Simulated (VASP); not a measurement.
Write the native input for VASP 6.6.1 that does the following.

| Item | Value |
| --- | --- |
| Task | single point |
| Functional | PBE |
| Potentials or basis | VASP PAW PBE potentials, release 64 (Y_sv, Tl_d) |
| Cutoff | 400 eV |
| k mesh | 7 × 5 × 1 |
| Occupations | gaussian, width 0.1 eV |
| Spin | no spin polarisation |
| Dipole correction | yes |
| Further INCAR settings | ALGO = Normal; EDIFF = 1e-06; NBANDS = 71; NELMDL = -8 |

The structure of YTl lies in POSCAR:

```
YTl
1.0
    3.7510000000      0.0000000000      0.0000000000
    0.0000000000      5.3047150700      0.0000000000
    0.0000000000      0.0000000000     28.6094300951
Y Tl
5 5
Direct
    0.5000000000      0.0000000000      0.3145815897
    0.5000000000      0.5000000000      0.4072907899
    0.5000000000      0.0000000000      0.5023227056
    0.5000000000      0.5000000000      0.5966403590
    0.5000000000      0.0000000000      0.6929397114
    0.0000000000      0.5000000000      0.3145815897
    0.0000000000      0.0000000000      0.4072907899
    0.0000000000      0.5000000000      0.5020297192
    0.0000000000      0.0000000000      0.5981366013
    0.0000000000      0.5000000000      0.6980429994
```

These files were run (other wordings do the same):

INCAR

```
SYSTEM = YTl
ALGO     = Normal         ! electronic algorithm
DIPOL    = 0.5 0.5 0.503
EDIFF    = 1E-6           ! SCF threshold, eV
ENCUT    = 400            ! plane-wave cutoff, eV
GGA      = PE             ! functional
GGA_COMPAT= .False.      
IDIPOL   = 3            
ISIF     = 2              ! what is computed and relaxed
ISMEAR   = 0              ! smearing method
LASPH    = .True.         ! aspherical terms in the spheres
LCHARG   = .True.         ! write CHGCAR
LDIPOL   = .True.       
LELF     = .True.         ! ELF
LREAL    = .False.        ! projectors in reciprocal space
LVACPOTAV= .True.       
LVHAR    = .True.       
LWAVE    = .False.        ! write WAVECAR
NBANDS   = 71             ! bands
NELM     = 120            ! most SCF steps
NELMDL   = -8           
PREC     = Accurate       ! precision mode
SIGMA    = 0.1            ! smearing width, eV
```

KPOINTS

```
k-points
0
Gamma
  7 5 1
  0 0 0
```

Potentials or basis: VASP PAW PBE potentials, release 64 (Y_sv, Tl_d).

Launch:

```sh
$ cat potpaw_PBE.64/Y_sv/POTCAR potpaw_PBE.64/Tl_d/POTCAR > POTCAR
$ mpirun -np 1 vasp_std > vasp.out
```

Results of the run:

```
Largest force          : 0.444 eV/Å
Band gap on the k mesh : zero (bands 60 and 61 overlap by 0.43 eV)
```

Caveat: spin-orbit coupling is left out, which moves the levels of the heavy elements.

Wall time 29 min on 1 thread of AMD EPYC 7R13 Processor (Zen 3), on a shared host, peak memory 0.55 GiB.
